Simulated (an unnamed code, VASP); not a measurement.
**Two plane-wave programs on InW4**

```
In W
1.0
     4.81144    0.00000    0.00000
     0.00000    4.81144    0.00000
     0.00000    0.00000    4.81144
In W
1 4
Direct
  0.50000 0.50000 0.50000
  0.50000 0.00000 0.00000
  0.00000 0.50000 0.00000
  0.00000 0.00000 0.50000
  0.00000 0.00000 0.00000
```

Alike in both runs: functional PBE; k mesh 4 × 4 × 4; occupations gaussian, width 0.1 eV; no spin polarisation.

The unnamed code relaxed the structure, and its values are those at the end. VASP's run is a single point on that final structure, the one shown.

|  | VASP | unnamed code |
| --- | --- | --- |
| version | VASP 6.6.1 | unnamed code |
| potentials or method | VASP PAW PBE potentials, release 64 (In_d, W_sv) | scalar-relativistic, plane waves, PAW |
| plane-wave cutoff (eV) | 500 | 420 |
| valence electrons in the cell | 69 | 69 |

VASP gave:

- gap on the k mesh at the Fermi level (eV): none
- pressure (GPa): 0.7

Problem. What did the unnamed code give for the same quantities?

Solution. gap on the k mesh at the Fermi level (eV): none; pressure (GPa): -0.1.

A gap of «none» marks a metal or a gap that the smearing closes. With one functional, cell and mesh, what is left measures potentials, basis and numerics.

Neither program's run includes spin-orbit coupling.

Cost of the runs:

- unnamed code: 12 s of wall time on 1 thread of an Intel Xeon at 2.7 GHz, started by `dft run input.yaml --threads 1 --pin off --max-ram 2560MiB --backend cpu --events-out ev --progress --plain --runs-dir out`.

Each run was timed once on a shared host, so it is rough. The unnamed code's time covers its whole relaxation, of 4 steps. The unnamed code was a development build.
